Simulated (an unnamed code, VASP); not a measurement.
Zr6VCl8: VASP beside the unnamed code

```
Cl V Zr
1.0
     0.00000    5.37238    5.37238
     5.37238    0.00000    5.37238
     5.37238    5.37238    0.00000
Cl V Zr
8 1 6
Cartesian
  2.6862 2.6862 2.6862
  8.0586 8.0586 8.0586
  2.6325 5.3724 5.3724
  5.3724 2.6325 5.3724
  8.1123 5.3724 5.3724
  5.3724 8.1123 5.3724
  5.3724 5.3724 2.6325
  5.3724 5.3724 8.1123
  0.0000 0.0000 0.0000
  0.0000 2.6862 2.6862
  2.6862 5.3724 2.6862
  5.3724 2.6862 2.6862
  2.6862 0.0000 2.6862
  2.6862 2.6862 5.3724
  2.6862 2.6862 0.0000
```

Alike in both runs: task single point; functional PBE; k mesh 6 × 6 × 6; no spin polarisation.

|  | VASP | unnamed code |
| --- | --- | --- |
| version | VASP 6.6.1 | unnamed code |
| potentials or method | VASP PAW PBE potentials, release 64 (Cl, V_sv, Zr_sv) | PAW plane waves |
| plane-wave cutoff (eV) | 500 | 420 |
| occupations | fermi-dirac, width 0.1 eV | fermi-dirac |
| valence electrons in the cell | 141 | 141 |

```csv
,VASP,unnamed code,unnamed code less VASP
pressure (GPa),-5.0,-5.2,-0.19
rms of the force components (eV/Å),0.003,0.008,+0.0049
```
